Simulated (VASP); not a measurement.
TaN: single point with LDA

Crystal: TaN.

```xyz
6
Lattice="5.1960 0.0000 0.0000 -2.5980 4.4999 0.0000 0.0000 0.0000 2.9110" Properties=species:S:1:pos:R:3 pbc="T T T"
Ta    0.0000    2.9999    1.4555
Ta    2.5980    1.5000    1.4555
Ta    0.0000    0.0000    0.0000
N     2.0412    0.0000    0.0000
N     1.5774    2.7321    0.0000
N    -1.0206    1.7678    0.0000
```

```json
{
 "Program": "VASP 6.6.1",
 "Task": "single point",
 "Functional": "LDA",
 "Potentials or basis": "VASP PAW LDA potentials, release 64 (Ta_pv, N)",
 "Cutoff": "600 eV",
 "k mesh": "2 × 2 × 4",
 "Occupations": "fermi-dirac, width 0.1 eV",
 "Spin": "no spin polarisation",
 "Dipole correction": "no",
 "Further INCAR settings": "ALGO = Normal; EDIFF = 1e-06; NBANDS = 33"
}
```

```
Pressure               : -7.6 GPa
Largest force          : 0.054 eV/Å
Band gap on the k mesh : zero (bands 24 and 25 overlap by 2.79 eV)
```

Forces on the atoms (eV/Å):
```
Ta   0.000  0.000  0.000
Ta   0.000  0.000  0.000
Ta   0.000  0.000  0.000
N    0.054  0.000  0.000
N   -0.027 -0.047  0.000
N   -0.027  0.047  0.000
```

Stress tensor (GPa, compression positive):
```
-7.32  0.00  0.00
 0.00 -7.32  0.00
 0.00  0.00 -8.27
```

Levels at points of the mesh, in eV from the Fermi level:
```
           k point  band 22  band 23  band 24  band 25  band 26  band 27
(0.00, 0.00, 0.00)    -2.93    -1.59    -0.59    -0.59     0.85     0.85
(0.50, 0.00, 0.00)    -3.49    -2.48    -2.31     1.52     2.05     2.22
(0.00, 0.00, 0.50)    -2.53    -2.53     2.20     2.20     2.34     2.52
(0.50, 0.00, 0.50)    -2.91    -1.59    -0.62     0.80     1.69     3.53
```

Wall time 18 s on 1 thread of Intel Xeon 8481C, on a shared host, peak memory 0.17 GiB.

Caveat: the k points lie up to 0.70 Å⁻¹ apart, too coarse for converged energies and pressures of a metal; spin-orbit coupling is left out, which moves the levels of the heavy elements.
